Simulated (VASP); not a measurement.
# Al (P6_3/mmc) in VASP: single point with PBE

Aim: the single point of Al with PBE.

All numbers are computed with VASP 6.6.1; they aren't measurements. Logs are shortened: lines on timing, memory, paths and dates and some standing lists are left out, and cuts for length are marked.

**1. The cell of the first run**

The structure is hexagonal, space group P6_3/mmc (No. 194). The conventional cell has a = 2.851 Å, b = 2.851 Å, c = 4.728 Å, α = 90.00°, β = 90.00°, γ = 120.00°. Al (site symmetry -6m2) has 12 Al at 2.85 to 2.88 Å within 3.8 Å.

This isn't the form of Al at room conditions, which is fcc.

**2. Single point, PBE**

POSCAR

```
Al
1.0
    1.4254196030     -2.4688534796      0.0000000000
    1.4254196030      2.4688534796      0.0000000000
    0.0000000000      0.0000000000      4.7279807961
Al
2
Direct
    0.3333280162      0.6666719838      0.7500000000
    0.6666719838      0.3333280162      0.2500000000
```

INCAR.step1

```
ALGO     = Fast           # electronic algorithm
EDIFF    = 1E-6           # SCF threshold, eV
ENCUT    = 520            # plane-wave cutoff, eV
GGA      = PE             # functional
ISIF     = 2              # what is computed and relaxed
ISMEAR   = 0              # smearing method
LASPH    = T              # aspherical terms in the spheres
LCHARG   = T              # write CHGCAR
LREAL    = F              # projectors in reciprocal space
LWAVE    = F              # write WAVECAR
NBANDS   = 10             # bands
NELM     = 60             # most SCF steps
PREC     = Accurate       # precision mode
SIGMA    = 0.1            # smearing width, eV
```

KPOINTS.step1

```
k-points
0
Gamma
  22 22 12
```

INCAR.step2

```
ALGO     = Fast           # electronic algorithm
EDIFF    = 1E-6           # SCF threshold, eV
ENCUT    = 520            # plane-wave cutoff, eV
GGA      = PE             # functional
ICHARG   = 11             # starting density
ISIF     = 2              # what is computed and relaxed
ISMEAR   = -5             # smearing method
LASPH    = T              # aspherical terms in the spheres
LCHARG   = F              # write CHGCAR
LORBIT   = 11             # projections on sites
LREAL    = F              # projectors in reciprocal space
LWAVE    = F              # write WAVECAR
NEDOS    = 1001           # points of the DOS
NELM     = 60             # most SCF steps
PREC     = Accurate       # precision mode
SIGMA    = 0.1            # smearing width, eV
```

KPOINTS.step2

```
k-points
0
Gamma
  33 33 18
```

Potentials or basis: VASP PAW PBE potentials, release 64 (Al).

On the command line:

```
$ cat potpaw_PBE.64/Al/POTCAR > POTCAR
$ cp INCAR.step1 INCAR
$ cp KPOINTS.step1 KPOINTS
$ mpirun -np 1 vasp_std > vasp.out
$ cp INCAR.step2 INCAR
$ cp KPOINTS.step2 KPOINTS
$ mpirun -np 1 vasp_std > vasp.out
```

OUTCAR:

```text
EDIFF = 1E-6
   ENCUT = 520
   GGA = PE
   ICHARG = 11
   ISIF = 2
   ISMEAR = -5
   LASPH = T
   LORBIT = 11
   LREAL = F
   NELM = 60
   PREC = Accurate

 ion  position               nearest neighbor table
   1  0.333  0.667  0.750-   2 2.88   2 2.88   2 2.88   2 2.88   2 2.88   2 2.88
   2  0.667  0.333  0.250-   1 2.88   1 2.88   1 2.88   1 2.88   1 2.88   1 2.88

  LATTYP: Found a base centered orthorhombic cell.
 ALAT       =     2.8508392060
 B/A-ratio  =     1.7320187504
 C/A-ratio  =     1.6584522853

  Lattice vectors:

 A1 = (   1.4254196030,  -2.4688534796,   0.0000000000)
 A2 = (   1.4254196030,   2.4688534796,   0.0000000000)
 A3 = (   0.0000000000,   0.0000000000,   4.7279807961)

Analysis of symmetry for initial positions (statically):
=====================================================================
 Subroutine PRICEL returns:
 Original cell was already a primitive cell.

 Routine SETGRP: Setting up the symmetry group for a
 base centered orthorhombic supercell.

 Subroutine GETGRP returns: Found  8 space group operations
 (whereof  4 operations were pure point group operations)
 out of a pool of  8 trial point group operations.

The static configuration has the point symmetry C_2h.
 The point group associated with its full space group is D_2h.

Analysis of symmetry for dynamics (positions and initial velocities):
=====================================================================
 Subroutine PRICEL returns:
 Original cell was already a primitive cell.

 Routine SETGRP: Setting up the symmetry group for a
 base centered orthorhombic supercell.

 Subroutine GETGRP returns: Found  8 space group operations
 (whereof  4 operations were pure point group operations)
 out of a pool of  8 trial point group operations.

The dynamic configuration has the point symmetry C_2h.
 The point group associated with its full space group is D_2h.

 Subroutine INISYM returns: Found  8 space group operations
 (whereof  4 operations are pure point group operations),
 and found     1 'primitive' translations

----------------------------------------------------------------------------------------

                                     Primitive cell

  volume of cell :      33.2770

  direct lattice vectors                    reciprocal lattice vectors
     1.425419603 -2.468853480  0.000000000     0.350773905 -0.202523157  0.000000000
     1.425419603  2.468853480  0.000000000     0.350773905  0.202523157  0.000000000
     0.000000000  0.000000000  4.727980796     0.000000000  0.000000000  0.211506781

  length of vectors
     2.850799633  2.850799633  4.727980796     0.405040691  0.405040691  0.211506781

  position of ions in fractional coordinates (direct lattice)
     0.333328016  0.666671984  0.750000000
     0.666671984  0.333328016  0.250000000

  ion indices of the primitive-cell ions
   primitive index   ion index
                 1           1
                 2           2

----------------------------------------------------------------------------------------

 KPOINTS: k-points

Automatic generation of k-mesh.
 Grid dimensions read from file:
 generate k-points for:   33   33   18

 Generating k-lattice:

  Cartesian coordinates                     Fractional coordinates (reciprocal lattice)
     0.010629512 -0.006137065  0.000000000     0.030303030  0.000000000  0.000000000
     0.010629512  0.006137065  0.000000000     0.000000000  0.030303030  0.000000000
     0.000000000  0.000000000  0.011750377     0.000000000  0.000000000  0.055555556

  Length of vectors
     0.012273960  0.012273960  0.011750377

  Shift w.r.t. Gamma in fractional coordinates (k-lattice)
     0.000000000  0.000000000  0.000000000

 TETIRR: Found  29403 inequivalent tetrahedra from   117612

 Subroutine IBZKPT returns following result:
 ===========================================

 Found   2890 irreducible k-points:

 Following reciprocal coordinates:
            Coordinates               Weight
  0.000000  0.000000  0.000000      1.000000
  0.030303  0.000000  0.000000      4.000000
  0.060606  0.000000  0.000000      4.000000
  0.090909  0.000000  0.000000      4.000000
  0.121212  0.000000  0.000000      4.000000
  0.151515  0.000000  0.000000      4.000000
[... 16 lines left out ...]
  0.181818  0.030303  0.000000      4.000000
  0.212121  0.030303  0.000000      4.000000
 [... further k-points ...]
   k-points           NKPTS =   2890   k-points in BZ     NKDIM =   2890   number of bands    NBANDS=      7
   number of dos      NEDOS =   1001   number of ions     NIONS =      2
   total plane-waves  NPLWV =  20736
   dimension x,y,z NGX =    24 NGY =   24 NGZ =   36
   dimension x,y,z NGXF=    48 NGYF=   48 NGZF=   72
   ions per type =               2
   NGX,Y,Z   is equivalent  to a cutoff of  14.00, 14.00, 12.66 a.u.
   NGXF,Y,Z  is equivalent  to a cutoff of  27.99, 27.99, 25.32 a.u.
 SYSTEM =  unknown system
   PREC   = accura    normal or accurate (medium, high low for compatibility)
   ISTART =      0    job   : 0-new  1-cont  2-samecut
   ICHARG =     11    charge: 1-file 2-atom 10-const
   ISPIN  =      1    spin polarized calculation?
   LNONCOLLINEAR =      F non collinear calculations
   LSORBIT =      F    spin-orbit coupling
   LASPH  =      T    aspherical Exc in radial PAW
   ENCUT  =  520.0 eV  38.22 Ry    6.18 a.u.   5.30  5.30  8.79*2*pi/ulx,y,z
   NELM   =     60;   NELMIN=  2; NELMDL=  0     # of ELM steps
   EDIFF  = 0.1E-05   stopping-criterion for ELM
   LREAL  =      F    real-space projection
   EDIFFG = 0.1E-04   stopping-criterion for IOM
   NSW    =      0    number of steps for IOM
   IBRION =     -1    ionic relax: 0-MD 1-quasi-New 2-CG
   NFREE  =      0    steps in history (QN), initial steepest desc. (CG)
   ISIF   =      2    stress and relaxation
   ISYM   =      2    0-nonsym 1-usesym 2-fastsym
   POTIM  = 0.5000    time-step for ionic-motion
   TEBEG  =    0.0;   TEEND  =   0.0 temperature during run
   PSTRESS=    0.0 pullay stress
   NELECT =       6.0000    total number of electrons
   NUPDOWN=      -1.0000    fix difference up-down
   EMIN   =  10.00;   EMAX   =-10.00  energy-range for DOS
   EFERMI =   0.00;   METHOD = LEGACY
   ISMEAR =    -5;   SIGMA  =   0.10  broadening in eV -4-tet -1-fermi 0-gaus
   EFERMI_NEDOS =   21; number of points for ismear=-14 and -15
   IALGO  =     68    algorithm
   IMIX   =      4    mixing-type and parameters
     AMIX     =   0.40;   BMIX     =  1.00
     AMIX_MAG =   1.60;   BMIX_MAG =  1.00
  volume/ion in A,a.u.               =      16.64       112.28
  Fermi-wavevector in a.u.,A,eV,Ry     =   0.924863  1.747737 11.638033  0.855371
  Thomas-Fermi vector in A             =   2.050655
   LORBIT       =     11    0 simple, 1 ext, 2 COOP (PROOUT), +10 PAW based schemes
   GGA     = PE    functional components
   LHFCALC =     F    Hartree Fock is set to
   AEXX    =    0.0000 exact exchange contribution
   IVDW    =     0    specifies the selected vdW correction
   LEPSILON=     F    determine dielectric tensor
   LRPA    =     F    only Hartree local field effects (RPA)
 non-spin polarized calculation
 RMM-DIIS sequential band-by-band and
 Fermi weights with tetrahedron method with Bloechl corrections
  energy-cutoff  :      520.00
  volume of cell :       33.28
 maximum number of plane-waves:       913
 NGX is ok and might be reduce to    24

 number of electron       6.0000000 magnetization

 Free energy of the ion-electron system (eV)
  ---------------------------------------------------
  ext. energy  EPLUGINS =         0.00000000
  ---------------------------------------------------
  free energy    TOTEN  =        -7.42755622 eV

  energy without entropy =       -7.42755622  energy(sigma->0) =       -7.42755622

 E-fermi :   7.9160     XC(G=0): -10.1679

 val. band max:        8.0471218037   @ k =   0.3333   0.3333   0.2778
 cond. band min:       7.7010273863   @ k =   0.3333   0.3333   0.3333
 fundamental gap:     -0.3460944174
 Fermi energy:         7.9160469807

 k-point     1 :       0.0000    0.0000    0.0000
  band No.  band energies     occupation
      1      -3.1661      2.00000
      2       3.2766      2.00000
      3       3.3525      2.00000
      4      18.6629      0.00000
      5      18.6634      0.00000
      6      19.0438      0.00000
      7      19.0442      0.00000

 k-point     2 :       0.0303    0.0000    0.0000
  band No.  band energies     occupation
      1      -3.1438      2.00000
      2       3.2973      2.00000
      3       3.3743      2.00000
      4      17.9678      0.00000
      5      18.2121      0.00000
      6      19.0672      0.00000
      7      19.5395      0.00000

 k-point     3 :       0.0606    0.0000    0.0000
  band No.  band energies     occupation
      1      -3.0769      2.00000
      2       3.3595      2.00000
      3       3.4397      2.00000
      4      16.9039      0.00000
      5      17.6508      0.00000
      6      18.7961      0.00000
      7      20.2186      0.00000
[... 191 lines left out ...]
 k-point    23 :       0.1818    0.0303    0.0000
  band No.  band energies     occupation
      1      -2.2105      2.00000
      2       4.1680      2.00000
      3       4.2807      2.00000
      4      11.8930      0.00000
      5      15.0332      0.00000
      6      17.0882      0.00000
      7      17.8108      0.00000

 k-point    24 :       0.2121    0.0303    0.0000
  band No.  band energies     occupation
      1      -1.9008      2.00000
      2       4.4582      2.00000
      3       4.5768      2.00000
      4      10.8401      0.00000
      5      14.6454      0.00000
      6      16.3965      0.00000
      7      16.7818      0.00000

 [... further k-points ...]

------------------------ aborting loop because EDIFF is reached ----------------------------------------

  FORCE on cell =-STRESS in cart. coord.  units (eV):
  Direction    XX          YY          ZZ          XY          YZ          ZX
  --------------------------------------------------------------------------------------
  -------------------------------------------------------------------------------------
  Total       -0.0047908     -0.0077459     -0.0526542      0.0000000      0.0000000      0.0000000
  in kB       -0.2306591     -0.3729398     -2.5351295      0.0000000      0.0000000      0.0000000
  external PRESSURE =      -1.0462428 kB  Pullay stress =       0.0000000 kB

 VOLUME and BASIS-vectors are now :
 -----------------------------------------------------------------------------
  energy-cutoff  :      520.00
  volume of cell :       33.28
      direct lattice vectors                 reciprocal lattice vectors
     1.425419603 -2.468853480  0.000000000     0.350773905 -0.202523157  0.000000000
     1.425419603  2.468853480  0.000000000     0.350773905  0.202523157  0.000000000
     0.000000000  0.000000000  4.727980796     0.000000000  0.000000000  0.211506781

 POSITION                                       TOTAL-FORCE (eV/Angst)
 -----------------------------------------------------------------------------------
      1.42542      0.82298      3.54599         0.000000     -0.000091     -0.000000
      1.42542     -0.82298      1.18200         0.000000      0.000091      0.000000
 -----------------------------------------------------------------------------------
    total drift:                               -0.000000     -0.000000      0.000000

  FREE ENERGIE OF THE ION-ELECTRON SYSTEM (eV)
  ---------------------------------------------------
  free  energy   TOTEN  =        -7.4275562185 eV

  energy  without entropy=       -7.4275562185  energy(sigma->0) =       -7.42755622

 total charge

# of ion       s       p       d       tot
------------------------------------------
    1        0.437   0.329   0.000   0.766
    2        0.437   0.329   0.000   0.766
--------------------------------------------------
tot          0.874   0.658   0.000   1.532
```

It took 2.6 min on 1 thread of Intel Xeon 6975P-C (Granite Rapids), shared host; peak memory 0.69 GiB.

What came out:

```
Valence electrons inside the program's atomic spheres : Al 0.77
```
